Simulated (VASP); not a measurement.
Set up this calculation in VASP 6.6.1, as the native input.

| Quantity | Value |
| --- | --- |
| Task | single point |
| Functional | LDA |
| Potentials or basis | VASP PAW LDA potentials, release 64 (Ti_sv, Al) |
| Cutoff | 500 eV |
| k mesh | 14 × 14 × 14 |
| Occupations | gaussian, width 0.1 eV |
| Spin | no spin polarisation |
| Dipole correction | no |
| Further INCAR settings | ALGO = Normal; EDIFF = 1e-06; NBANDS = 14 |

The structure of TiAl lies in POSCAR:

```
TiAl
1.0
    3.0604294040      0.0000000000      0.0000000000
    0.0000000000      3.0604294040      0.0000000000
    0.0000000000      0.0000000000      3.0604294040
Ti Al
1 1
Direct
    0.0000000000      0.0000000000      0.0000000000
    0.5000000000      0.5000000000      0.5000000000
```

The input as run:

INCAR

```
PREC = Accurate ; ENCUT = 500
EDIFF = 1E-6 ; ISMEAR = 0
SIGMA = 0.1 ; LREAL = F
LASPH = T ; NELM = 120
ALGO = Normal ; ISIF = 2
LWAVE = F ; LCHARG = F
GGA = CA ; NBANDS = 14
GGA_COMPAT = F
```

KPOINTS

```
regular mesh
0
Gamma
  14 14 14
```

Potentials or basis: VASP PAW LDA potentials, release 64 (Ti_sv, Al).

Run with:

```console
$ cat potpaw_LDA.64/Ti_sv/POTCAR potpaw_LDA.64/Al/POTCAR > POTCAR
$ mpirun -np 1 vasp_std > vasp.out
```

It gave:

The pressure is 8.9 GPa and the band gap on the k mesh is zero (an odd number of electrons rules out a gap without spin polarisation).

Caveat: the cell stands under pressure.

Run time: 17 s on 1 thread of Intel Xeon 8481C, with other jobs on the host, peak memory 0.16 GiB.
